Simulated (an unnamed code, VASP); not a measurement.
## Two plane-wave programs on MgB

```
Mg B
1.0
     2.89851    0.00000    0.00000
     0.00000    2.89851    0.00000
     0.00000    0.00000    2.89851
Mg B
1 1
Direct
  0.00000 0.00000 0.00000
  0.50000 0.50000 0.50000
```

Alike in both runs: functional PBE; k mesh 6 × 6 × 6; occupations gaussian, width 0.1 eV; no spin polarisation.

The unnamed code relaxed the structure, and its values are those at the end. VASP's run is a single point on that final structure, the one shown.

|  | VASP | unnamed code |
| --- | --- | --- |
| version | VASP 6.6.1 | unnamed code |
| potentials or method | VASP PAW PBE potentials, release 64 (Mg, B), cutoff 520 eV | scalar-relativistic, plane waves, PAW |
| valence electrons in the cell | 5 | 13 |

```csv
,VASP,unnamed code,unnamed code less VASP
gap on the k mesh at the Fermi level (eV),none,none,-
pressure (GPa),-0.4,-0.2,+0.24
```

A gap of «none» marks a metal or a gap that the smearing closes. With one functional, cell and mesh, what is left measures potentials, basis and numerics. VASP's potentials hold 5 valence electrons a cell and the unnamed code's 13, so a difference there can come from the potentials and not from the codes.

The k mesh is coarse, so the values compare programs but aren't converged.
